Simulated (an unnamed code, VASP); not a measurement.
InSb3 in VASP and in the unnamed code

INCAR

```
SYSTEM = InSb3
PREC = Accurate ; ENCUT = 520
EDIFF = 1E-6 ; ISMEAR = -1
SIGMA = 0.05 ; LREAL = .False.
LASPH = .True. ; NELM = 100
ALGO = Normal ; ISIF = 2
LWAVE = .False. ; LCHARG = .True.
GGA = PS ; LELF = .True.
LVHAR = .True. ; NBANDS = 22
```

The input KPOINTS:

```
Automatic mesh
0
Gamma
  6 6 6
  0 0 0
```

Contents of POSCAR:

```
InSb3
1.0
    4.8063670000      0.0000000000      0.0000000000
    0.0000000000      4.8063670000      0.0000000000
    0.0000000000      0.0000000000      4.8063670000
Sb In
3 1
Direct
    0.5000000000      0.5000000000      0.0000000000
    0.0000000000      0.5000000000      0.5000000000
    0.5000000000      0.0000000000      0.5000000000
    0.0000000000      0.0000000000      0.0000000000
```

Contents of input.yaml:

```yaml
crystal:
  lattice:
    - [4.806367, 0.0, 0.0]
    - [0.0, 4.806367, 0.0]
    - [0.0, 0.0, 4.806367]
  atoms:
    - { symbol: Sb, position: [0.5, 0.5, 0.0] }
    - { symbol: Sb, position: [0.0, 0.5, 0.5] }
    - { symbol: Sb, position: [0.5, 0.0, 0.5] }
    - { symbol: In, position: [0.0, 0.0, 0.0] }
kpoints:
  mp_grid: { grid: [6, 6, 6] }
scf:
  occupations: { method: fermi_dirac, width: 0.05 }
hamiltonian:
  xc: pbesol
  pseudopotentials: { kind: all_electron, datasets: crystal }
output:
  forces: true
  stress: true
  eigenvalues: true
  dos: { projected: false, de: 0.1, e_range: [-14, 8] }
```

Alike in both runs: functional PBEsol; k mesh 6 × 6 × 6; occupations fermi-dirac, width 0.05 eV; no spin polarisation.

```csv
,VASP,unnamed code
version,VASP 6.6.1,unnamed code
potentials or method,"VASP PAW PBE potentials, release 64 (Sb, In_d), cutoff 520 eV",all-electron PAW datasets made for the crystal
task,single point,density of states
```

```csv
,VASP,unnamed code,unnamed code less VASP
gap on the k mesh at the Fermi level (eV),none,none,-
pressure (GPa),-2.7,-2.7,+0.01
```

VASP's potentials were made for PBE, not for PBEsol. A gap of «none» marks a metal or a gap that the smearing closes. The unnamed code ran all-electron here, and VASP with PAW potentials.

Spin-orbit coupling is off throughout. Noted on the unnamed code's run: the program warned that the printed levels may be off, so bands, gaps and densities of states are rough.

Run times:

|  | VASP | unnamed code |
| --- | --- | --- |
| wall time | not given | 5.4 s |
| run on | 1 core | 2 threads |
| processor | AMD EPYC 9R45 (Zen 5) | Arm Neoverse V1 |
| launch command | `mpirun -np 1 vasp_std > vasp.out` | `dft run input.yaml --threads 2 --pin off --max-ram 8192MiB --backend cpu --events-out ev --progress --plain --runs-dir out` |

Each time is that of a single run on a shared host, so it is rough. A time includes anything else that the run computed. The unnamed code was a development build. These times show the scale of the cost.
